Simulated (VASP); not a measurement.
A run of VASP 6.6.1 is set up as follows.

The input INCAR:

```
SYSTEM = Ir
ALGO = Normal ; EDIFF = 1E-6
ENCUT = 500 ; GGA = PE
GGA_COMPAT = .False. ; ISIF = 2
ISMEAR = 0 ; LASPH = .True.
LCHARG = .True. ; LELF = .True.
LREAL = .False. ; LVHAR = .True.
LWAVE = .False. ; NBANDS = 20
NELM = 120 ; PREC = Accurate
SIGMA = 0.1
```

KPOINTS

```
k-points
0
Gamma
  6 6 4
  0 0 0
```

Contents of POSCAR:

```
Ir
1.0
    3.5455382034      0.0000000000      0.0000000000
   -1.7727691017      3.0705261543      0.0000000000
    0.0000000000      0.0000000000      4.0225317782
Ir
3
Direct
    0.2254000000      0.0000000000      0.3333333333
    0.0000000000      0.2254000000      0.6666666667
    0.7746000000      0.7746000000      0.0000000000
```

Potentials or basis: VASP PAW PBE potentials, release 64 (Ir).

Command:

```console
$ cat potpaw_PBE.64/Ir/POTCAR > POTCAR
$ mpirun -np 1 vasp_std > vasp.out
```

Problem. What does it give for the largest force?

Solution. 24.836 eV/Å.

Problem. Estimate the pressure.

Solution. 165.0 GPa.

Stress tensor (GPa, compression positive):
```
122.33   0.00   0.00
  0.00 122.33   0.00
  0.00   0.00 250.40
```

Caveat: the k points lie up to 0.39 Å⁻¹ apart, too coarse for converged energies and pressures of a metal; atoms lie so close that the PAW spheres overlap strongly, which falsifies energies and pressures; forces of over 1 eV/Å act on the atoms, so gaps and moduli don't describe the material at rest.

Run time: the PBE single point behind this (3 atoms in its input) took 20 s of wall time on one MPI rank of Intel Xeon 8259CL. The host was shared with other jobs.
